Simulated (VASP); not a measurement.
Here is a VASP 6.6.1 calculation.

Contents of INCAR:

```
PREC = Accurate
ENCUT = 600
EDIFF = 1E-8
ISMEAR = 0
SIGMA = 0.01
LREAL = False
LASPH = True
NELM = 120
ALGO = Normal
ISIF = 2
LWAVE = False
LCHARG = True
GGA = PE
IBRION = 8
NSW = 1
GGA_COMPAT = False
```

The input KPOINTS:

```
Automatic mesh
0
Gamma
  5 5 3
```

File POSCAR:

```
ZnO
1.0
    3.2493080000      0.0000000000      0.0000000000
   -1.6246540000      2.8139830000      0.0000000000
    0.0000000000      0.0000000000      5.2057090000
Zn O
2 2
Direct
    0.3333333333      0.6666666667      0.5000000000
    0.6666666667      0.3333333333      0.0000000000
    0.6666666667      0.3333333333      0.3790100000
    0.3333333333      0.6666666667      0.8790100000
```

Potentials or basis: VASP PAW PBE potentials, release 64 (Zn, O).

The run is started by

```sh
$ cat potpaw_PBE.64/Zn/POTCAR potpaw_PBE.64/O/POTCAR > POTCAR
$ mpirun -np 1 vasp_std > vasp.out
```

Problem. What does it give for the highest phonon frequency at Γ, LO-TO splitting left out?

Solution. 548 cm⁻¹.

Phonon frequencies in cm⁻¹ (negative: imaginary):
| q point | frequencies |
| --- | --- |
| (0.000, 0.000, 0.000) | -1 0 0 82 82 257 390 394 394 428 428 548 |

Caveat: the k points lie up to 0.45 Å⁻¹ apart; the cell stands under pressure or tension, which shifts response properties.

The PBE phonon run behind this took 6.6 min (wall time) on one MPI rank of Intel Xeon 8481C. The host was shared, so the time is rough.
